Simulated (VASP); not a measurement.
Crystal: SiO2.

```
Si O
1.0
    -2.38858    2.41461    3.76976
     2.37049   -2.34789    3.71597
     2.42111    2.38041   -3.72745
Si O
2 4
Cartesian
  0.0664 -0.0708 -0.1214
  0.2564 2.3573 1.8066
  1.2982 2.8148 2.7908
  0.5549 1.2004 0.8963
  -1.1354 1.8266 2.7134
  -0.4993 3.6193 0.9951
```

This cell differs from its parent crystal: atoms moved at random and the cell strained at random.

Base run:

* Program: VASP 6.6.1
* Functional: PBE
* Potentials or basis: VASP PAW PBE potentials, release 64 (Si, O)
* Cutoff: 520 eV
* k mesh: 6 × 6 × 8
* Occupations: gaussian, width 0.02 eV
* Spin: no spin polarisation

Its results: pressure 11.6 GPa; largest force 8.281 eV/Å.

Problem. After a change of settings the same cell gave: pressure 12.6 GPa; largest force 8.019 eV/Å. Which change was it?
A. k mesh from 6 × 6 × 8 to 1 × 1 × 1
B. k mesh from 6 × 6 × 8 to 2 × 2 × 2
C. k mesh from 6 × 6 × 8 to 4 × 4 × 4
D. k mesh from 6 × 6 × 8 to 2 × 2 × 4

Solution. A.

Caveats: some runs use coarse meshes; forces of over 1 eV/Å act on the atoms, so gaps and moduli don't describe the material at rest; the stress differs along the axes, from 9 to 14 GPa (at least some runs).

Timing: 7 timed runs behind this (PBE single point; inputs of 6 atoms) needed 18 s to 6.5 min of wall time each (median 3.2 min), on one MPI rank of Intel Xeon 8259CL. Launch command of the longest: `mpirun -np 1 vasp_std > vasp.out`. The hosts were shared, so the times are rough.
